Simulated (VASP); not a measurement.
Here is a VASP 6.6.1 calculation.

Contents of INCAR:

```
  PREC = Accurate
  ENCUT = 520
  EDIFF = 1E-6
  ISMEAR = -1
  SIGMA = 0.1
  LREAL = False
  LASPH = True
  NELM = 80
  ALGO = Normal
  ISIF = 2
  LWAVE = False
  LCHARG = False
  NBANDS = 58
```

The input KPOINTS:

```
regular mesh
0
Gamma
  5 5 5
```

File POSCAR:

```
V2F3
1.0
    2.4112444400      4.1763952900      0.0000000000
   -2.4112444400      4.1763952900      0.0000000000
    0.0000000000     -2.7842631900      4.3868146200
F V
6 4
Direct
    0.5552000000      0.9448000000      0.7500000000
    0.2500000000      0.5552000000      0.7500000000
    0.9448000000      0.2500000000      0.7500000000
    0.4448000000      0.0552000000      0.2500000000
    0.7500000000      0.4448000000      0.2500000000
    0.0552000000      0.7500000000      0.2500000000
    0.3523000000      0.3523000000      0.0569000000
    0.1477000000      0.1477000000      0.4431000000
    0.6477000000      0.6477000000      0.9431000000
    0.8523000000      0.8523000000      0.5569000000
```

Potentials or basis: VASP PAW LDA potentials, release 64 (F, V_sv).

The run is started by

```sh
$ cat potpaw_LDA.64/F/POTCAR potpaw_LDA.64/V_sv/POTCAR > POTCAR
$ mpirun -np 1 vasp_std > vasp.out
```

Question: What does it give for the pressure?

Answer: 48.4 GPa.

Question: What does it give for the band gap on the k mesh?

Answer: Zero (band 47 reaches 11.46 eV, above the bottom of band 48 at 10.99 eV).

Question: What does it give for the largest force?

Answer: 2.368 eV/Å.

Stress tensor (GPa, compression positive):
```
50.40  0.00  0.00
 0.00 50.40  0.00
 0.00  0.00 44.32
```

Caveat: the run has no spin polarisation; semilocal functionals often make such compounds metallic where correlation or magnetic order opens a gap, which also shifts bond lengths; forces of over 1 eV/Å act on the atoms, so gaps and moduli don't describe the material at rest. With open d or f shells a metallic result of LDA can be an artefact of self-interaction; +U or a hybrid may open a gap.

A run of the LDA single point behind this (10 atoms in its input) needed 59 s (wall time) on one MPI rank of AMD EPYC 9R45 (Zen 5). The host was shared with other jobs.
